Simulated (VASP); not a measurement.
# MgTe: single point with PBE

MgTe, a slab with vacuum:

```
Mg Te
1.0
     4.60307    0.00000    0.00000
     0.00000    6.50973    0.00000
     0.00000    0.00000   41.61840
Mg Te
13 13
Direct
  0.00000 0.06424 0.18142
  0.50000 0.48791 0.22074
  0.00000 0.99237 0.27951
  0.50000 0.49223 0.33348
  0.00000 0.99421 0.38948
  0.50000 0.49453 0.44455
  0.00000 0.99495 0.50000
  0.50000 0.49453 0.55545
  0.00000 0.99421 0.61052
  0.50000 0.49223 0.66652
  0.00000 0.99237 0.72049
  0.50000 0.48791 0.77926
  0.00000 0.06425 0.81858
  0.50000 0.26433 0.16370
  0.00000 0.73997 0.22435
  0.50000 0.24449 0.27771
  0.00000 0.74205 0.33445
  0.50000 0.24423 0.38913
  0.00000 0.74440 0.44476
  0.50000 0.24514 0.50000
  0.00000 0.74440 0.55524
  0.50000 0.24423 0.61087
  0.00000 0.74205 0.66555
  0.50000 0.24449 0.72229
  0.00000 0.73997 0.77565
  0.50000 0.26433 0.83630
```

| Quantity | Value |
| --- | --- |
| Program | VASP 6.6.1 |
| Task | single point |
| Functional | PBE |
| Potentials or basis | VASP PAW PBE potentials, release 64 (Mg, Te) |
| Cutoff | 520 eV |
| k mesh | 4 × 3 × 1 |
| Occupations | gaussian, width 0.03 eV |
| Spin | no spin polarisation |

The largest force is 0.021 eV/Å and the band gap on the k mesh is 2.37 eV.

Forces on the atoms (eV/Å):
```
Mg   0.000  0.016 -0.002
Mg   0.000  0.021 -0.004
Mg   0.000  0.003  0.009
Mg   0.000 -0.012 -0.010
Mg   0.000 -0.001  0.004
Mg   0.000 -0.008 -0.004
Mg   0.000  0.000  0.000
Mg   0.000 -0.008  0.004
Mg   0.000 -0.001 -0.004
Mg   0.000 -0.012  0.010
Mg   0.000  0.003 -0.009
Mg   0.000  0.021  0.004
Mg   0.000  0.016  0.002
Te   0.000 -0.009  0.001
Te   0.000 -0.020  0.001
Te   0.000  0.002  0.015
Te   0.000  0.006  0.001
Te   0.000  0.002  0.006
Te   0.000  0.002 -0.001
Te   0.000 -0.004  0.000
Te   0.000  0.002  0.001
Te   0.000  0.002 -0.006
Te   0.000  0.006 -0.001
Te   0.000  0.002 -0.015
Te   0.000 -0.020 -0.001
Te   0.000 -0.009 -0.001
```

Levels at points of the mesh, in eV from the valence-band top:
```csv
k point,band 49,band 50,band 51,band 52,band 53,band 54,band 55,band 56
"(0.00, 0.00, 0.00)",-0.04,-0.03,-0.01,0.00,2.37,2.61,2.90,2.99
"(0.50, 0.00, 0.00)",-0.54,-0.49,-0.20,-0.19,2.67,2.71,2.98,3.14
```

It took 56 min on 1 thread of Intel Xeon 8259CL, with other jobs on the host, peak memory 1.2 GiB.

Caveat: spin-orbit coupling is left out, which moves the levels of the heavy elements.
